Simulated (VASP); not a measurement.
Input of a VASP 6.6.1 run:

Contents of INCAR:

```
SYSTEM = FeO
  ALGO = Normal
  EDIFF = 1E-8
  ENCUT = 600
  GGA = PE
  GGA_COMPAT = .False.
  IBRION = 6
  ISIF = 2
  ISMEAR = -1
  ISPIN = 2
  LASPH = .True.
  LCHARG = .False.
  LDAU = .True.
  LDAUJ = 0 0
  LDAUL = 2 -1
  LDAUPRINT = 1
  LDAUTYPE = 2
  LDAUU = 4.3 0
  LMAXMIX = 4
  LORBIT = 11
  LREAL = .False.
  LWAVE = .False.
  MAGMOM = 3.7 0
  NELM = 200
  NFREE = 2
  NSW = 1
  POTIM = 0.015
  PREC = Accurate
  SIGMA = 0.05
```

Contents of KPOINTS:

```
k-points
0
Gamma
  6 6 6
  0 0 0
```

Contents of POSCAR:

```
FeO
1.0
    0.0000000000      2.1500000000      2.1500000000
    2.1500000000      0.0000000000      2.1500000000
    2.1500000000      2.1500000000      0.0000000000
Fe O
1 1
Direct
    0.0000000000      0.0000000000      0.0000000000
    0.5000000000      0.5000000000      0.5000000000
```

Potentials or basis: VASP PAW PBE potentials, release 64 (Fe, O).

Run with:

```console
$ cat potpaw_PBE.64/Fe/POTCAR potpaw_PBE.64/O/POTCAR > POTCAR
$ mpirun -np 1 vasp_std > vasp.out
```

Estimate the highest phonon frequency at Γ, LO-TO splitting left out.

345 cm⁻¹.

Predict the net moment.

4.01 μB per cell.

Estimate the site moments.

Fe +3.83; O +0.20 μB.

Eigenvalues of the final occupation matrices:
```csv
site,spin,trace,eigenvalues
site 1 d,1,4.94,0.97 0.97 0.97 1.02 1.02
site 1 d,2,1.16,0.11 0.11 0.31 0.31 0.31
```

Caveat: the k points lie up to 0.42 Å⁻¹ apart; a cell with one magnetic atom can't hold antiferromagnetic order, which such compounds often take. The state reached can hang on the start; a lower one may exist.

Timing: the PBE+U phonon run behind this needed 67 s on one MPI rank of AMD EPYC 7R13 (Zen 3). The host was shared with other jobs, which can slow a run.
